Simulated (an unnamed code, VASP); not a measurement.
**Two plane-wave programs on Ni**

```xyz
2
Lattice="2.3847 0.0000 0.0000 -1.1924 2.0652 0.0000 0.0000 0.0000 3.9191" Properties=species:S:1:pos:R:3 pbc="T T T"
Ni    0.0000    1.3768    0.9798
Ni    1.1924    0.6884    2.9393
```

Alike in both runs: task single point; functional LDA; k mesh 17 × 17 × 9; occupations fermi-dirac, width 0.05 eV; collinear spin.

```csv
,VASP,unnamed code
version,VASP 6.6.1,unnamed code
potentials or method,"VASP PAW LDA potentials, release 64 (Ni)","plane waves (420 eV) with PAW, scalar-relativistic"
plane-wave cutoff (eV),520,420
valence electrons in the cell,20,36
```

VASP gave:

```
pressure (GPa)                                                : 11.3
traceless stress, the component that is largest in VASP (GPa) : -0.33
net moment per atom (μB)                                      : 0.57
size of the moment on the site where the two differ most (μB) : 0.57
```

Task: Estimate the unnamed code's values.

Result: Pressure (GPa): 11.7; traceless stress, the component that is largest in VASP (GPa): -0.40; net moment per atom (μB): 0.59; size of the moment on the site where the two differ most (μB): 0.62.

The unnamed code warns that its potentials were made for another functional, while VASP's fit it. LDA's correlation is that of Perdew and Zunger in VASP and of Perdew and Wang (1992) in the unnamed code. Site moments also hang on the region over which each program counts them. VASP's potentials hold 20 valence electrons a cell and the unnamed code's 36, so a difference there can come from the potentials and not from the codes.

How long it took:

- unnamed code: 4.2 s of wall time on 2 threads of an Intel Xeon 6975P-C (Granite Rapids), started by `dft run input.yaml --threads 2 --pin off --max-ram 5120MiB --backend cpu --events-out ev --progress --plain --runs-dir out`.

Each time is that of a single run on a shared host, so it is rough. A run may also have computed things that aren't shown. The unnamed code was a development build.
